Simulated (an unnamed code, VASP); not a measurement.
# CoO: VASP beside the unnamed code

The input INCAR:

```
PREC = Accurate
ENCUT = 700
EDIFF = 1E-6
ISMEAR = -1
SIGMA = 0.05
LREAL = False
LASPH = True
NELM = 200
ALGO = Normal
ISIF = 2
LWAVE = False
LCHARG = False
ISPIN = 2
MAGMOM = 1 0
LORBIT = 11
NUPDOWN = 1.0
LMAXMIX = 4
GGA = PS
NBANDS = 22
GGA_COMPAT = False
```

File KPOINTS:

```
Automatic mesh
0
Gamma
  10 10 10
```

File POSCAR:

```
CoO
1.0
   -1.5080000000      1.5080000000      2.1072475377
    1.5080000000     -1.5080000000      2.1072475377
    1.5080000000      1.5080000000     -2.1072475377
Co O
1 1
Direct
    0.0000000000      0.0000000000      0.0000000000
    0.5000000000      0.5000000000      0.0000000000
```

The input input.yaml:

```yaml
crystal:
  lattice:
    - [-1.508, 1.508, 2.1072475377]
    - [1.508, -1.508, 2.1072475377]
    - [1.508, 1.508, -2.1072475377]
  atoms:
    - { symbol: Co, position: [0.0, 0.0, 0.0], spin: 1.0 }
    - { symbol: O, position: [0.5, 0.5, 0.0] }
hamiltonian:
  xc: pbesol
  pseudopotentials: { kind: paw }
magnetization:
  spin_polarized: true
  initial_magnetization: 1.0
  spin_locking: { lock_magnetization: hard }
kpoints:
  mp_grid: { grid: [10, 10, 10] }
scf:
  occupations: { method: fermi_dirac, width: 0.05 }
  lower_state_search: "off"
output:
  forces: true
  stress: true
  eigenvalues: true
  write_density: true
  write_potential: true
  elf: true
  volumetric_format: npy
```

Alike in both runs: task single point; functional PBEsol; k mesh 10 × 10 × 10; occupations fermi-dirac, width 0.05 eV; collinear spin; fixed moment 1 μB.

```csv
,VASP,unnamed code
version,VASP 6.6.1,unnamed code
potentials or method,"VASP PAW PBE potentials, release 64 (Co_sv, O)",unnamed-code PAW
plane-wave cutoff (eV),700,420
valence electrons in the cell,23,23
```

VASP gave:

* pressure (GPa): -25.3
* traceless stress, the component that is largest in VASP (GPa): 0.45
* net moment per atom (μB): 0.50
* size of the moment on the site where the two differ most (μB): 0.96

Question: What did the unnamed code give for the same quantities?

Answer: Pressure (GPa): -24.5; traceless stress, the component that is largest in VASP (GPa): 0.42; net moment per atom (μB): 0.50; size of the moment on the site where the two differ most (μB): 0.94.

VASP's potentials were made for PBE, not for PBEsol. Site moments also hang on the region over which each program counts them.

Run times:

- unnamed code: 7.6 s of wall time on 2 threads of an AMD EPYC 7571, started by `dft run input.yaml --threads 2 --pin off --max-ram 5632MiB --backend cpu --events-out ev --progress --plain --runs-dir out`.

Each run was timed once on a host shared with other jobs, which can slow it. A run may also have computed things that aren't shown. The unnamed code was a development build. These times show the scale of the cost.
